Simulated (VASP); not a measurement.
Runs of VASP 6.6.1 on W3N4. The structure is that of space group Pm-3m (No. 221), or close to it. The cells are those of the table. 

| cell | gap on the mesh (eV) | pressure (GPa) |
| --- | --- | --- |
| a = 4.180, b = 4.180, c = 4.222 Å, 7 atoms | none | -2.4 |
| a = 4.180, b = 4.180, c = 4.243 Å, 7 atoms | none | (a) |
| a = 4.180, b = 4.180, c = 4.159 Å, 7 atoms | none | 3.2 |
| a = 4.180, b = 4.180, c = 4.201 Å, 7 atoms | none | -0.6 |

Alike in all rows: task single point; level PBEsol; potentials or basis VASP PAW PBE potentials, release 64 (W_sv, N); no spin polarisation; k mesh 10 × 10 × 10; cutoff (eV) 600; smearing gaussian 0.15 eV.

Q: Estimate the missing entries.

A: (a) -4.0.

Caveats: the PAW data sets were made with another functional, which shifts forces and pressure a little; spin-orbit coupling is left out, which moves the levels of the heavy elements; the stress differs along the axes, from -6 to -0 GPa (at least some runs); the stress differs along the axes, from -9 to -1 GPa (at least some runs); the cell stands under pressure (at least some runs).

A k mesh can miss the band edges, and the runs leave out spin-orbit coupling on W.

A gap of «none» marks levels without a gap at the run's occupations.

Cost: 4 timed runs behind this (PBEsol single point; inputs of 7 atoms) took 7.3 to 11 min of wall time each, on one MPI rank of virtual AMD Turin. Launch command: `mpirun -np 1 vasp_std > vasp.out`. The hosts were shared with other jobs.
